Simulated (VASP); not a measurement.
A run of VASP 6.6.1:

INCAR

```
SYSTEM = WS2
PREC     = Accurate       ! precision mode
ENCUT    = 500            ! plane-wave cutoff, eV
EDIFF    = 1E-6           ! SCF threshold, eV
ISMEAR   = -1             ! smearing method
SIGMA    = 0.05           ! smearing width, eV
LREAL    = .False.        ! projectors in reciprocal space
LASPH    = .True.         ! aspherical terms in the spheres
NELM     = 120            ! most SCF steps
ALGO     = Normal         ! electronic algorithm
ISIF     = 2              ! what is computed and relaxed
LWAVE    = .False.        ! write WAVECAR
LCHARG   = .True.         ! write CHGCAR
GGA      = B5             ! functional
ALDAX    = 1.0          
AGGAX    = 1.0          
AGGAC    = 1.0          
ALDAC    = 0.0          
IVDW     = 12             ! dispersion correction
VDW_S6   = 1.0          
VDW_S8   = 2.6996       
VDW_A1   = 0.4298       
VDW_A2   = 4.2359       
LELF     = .True.         ! ELF
LVHAR    = .True.       
NBANDS   = 64             ! bands
GGA_COMPAT= .False.
```

The input KPOINTS:

```
regular mesh
0
Gamma
  10 10 1
  0 0 0
```

File POSCAR:

```
WS2
1.0
    3.1838732354      0.0000000000      0.0000000000
   -1.5919366177      2.7573151043      0.0000000000
    0.0000000000      0.0000000000     32.7656808103
W S
4 8
Direct
    0.3333333333      0.6666666667      0.5902291092
    0.3333333333      0.6666666667      0.2291416925
    0.6666666667      0.3333333333      0.7708583075
    0.6666666667      0.3333333333      0.4097708908
    0.3333333333      0.6666666667      0.8192153518
    0.3333333333      0.6666666667      0.4578702589
    0.6666666667      0.3333333333      0.6383312800
    0.6666666667      0.3333333333      0.2772694778
    0.3333333333      0.6666666667      0.7227305222
    0.3333333333      0.6666666667      0.3616687200
    0.6666666667      0.3333333333      0.5421297411
    0.6666666667      0.3333333333      0.1807846482
```

Potentials or basis: VASP PAW PBE potentials, release 64 (W_sv, S).

The run is started by

```bash
$ cat potpaw_PBE.64/W_sv/POTCAR potpaw_PBE.64/S/POTCAR > POTCAR
$ mpirun -np 1 vasp_std > vasp.out
```

Hardware: 1 thread of Oxide Virtual Turin-like Processor, with other jobs on the host.

Task: Estimate the wall time of this run.

Result: It took 9.5 min on 1 thread of Oxide Virtual Turin-like Processor, with other jobs on the host, peak memory 0.44 GiB. Counts: scf iterations 25, k points 14.
